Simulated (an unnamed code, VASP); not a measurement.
## One calculation of LiF, two programs

```
CELL_PARAMETERS angstrom
5.26192 0.00000 0.00000
0.00000 5.26192 0.00000
0.00000 0.00000 2.56864
ATOMIC_POSITIONS crystal
Li 0.66859 0.65299 0.67105
Li 0.33141 0.34701 0.17105
Li 0.34701 0.66859 0.42105
Li 0.65299 0.33141 0.92105
F 0.88904 0.55045 0.17044
F 0.11096 0.44955 0.67044
F 0.44955 0.88904 0.92044
F 0.55045 0.11096 0.42044
```

Alike in both runs: task relaxation of cell and atoms; functional PBE; k mesh 4 × 4 × 6; occupations gaussian, width 0.1 eV; no spin polarisation.

|  | VASP | unnamed code |
| --- | --- | --- |
| version | VASP 6.6.1 | unnamed code |
| potentials or method | VASP PAW PBE potentials, release 64 (Li_sv, F) | scalar-relativistic, plane waves, PAW |
| plane-wave cutoff (eV) | 600 | 420 |
| valence electrons in the cell | 40 | 40 |

VASP gave:

| Quantity | Value |
| --- | --- |
| gap on the k mesh at the Fermi level, each at its own relaxed structure (eV) | 6.98 |
| relaxed volume (Å³/atom) | 10.79 |
| relaxed length of the cell vector where the two differ most in proportion (Å) | 5.516 |

Q: Which values does the unnamed code return?

A: gap on the k mesh at the Fermi level, each at its own relaxed structure (eV): 7.38; relaxed volume (Å³/atom): 10.21; relaxed length of the cell vector where the two differ most in proportion (Å): 5.384.

One of these differences is far larger than is usual between the two programs; its cause wasn't traced.

Noted on VASP's run: the cutoff is under 1.25 times that of the potentials, so the pressure is a little rough; the volume moved by over 15 %.

How long it took:

|  | VASP | unnamed code |
| --- | --- | --- |
| wall time | not given | 164 s |
| run on | 1 core | 1 thread |
| processor | Intel Xeon 8259CL | Intel Xeon at 2.5 GHz (Skylake/Cascade Lake) |
| launch command | `mpirun -np 1 vasp_std > vasp.out` | `dft run input.yaml --threads 1 --pin off --max-ram 2560MiB --backend cpu --events-out ev --progress --plain --runs-dir out` |

Each run was timed once on a shared host, so it is rough. The unnamed code's time covers its whole relaxation, of 12 steps. The unnamed code was a development build.
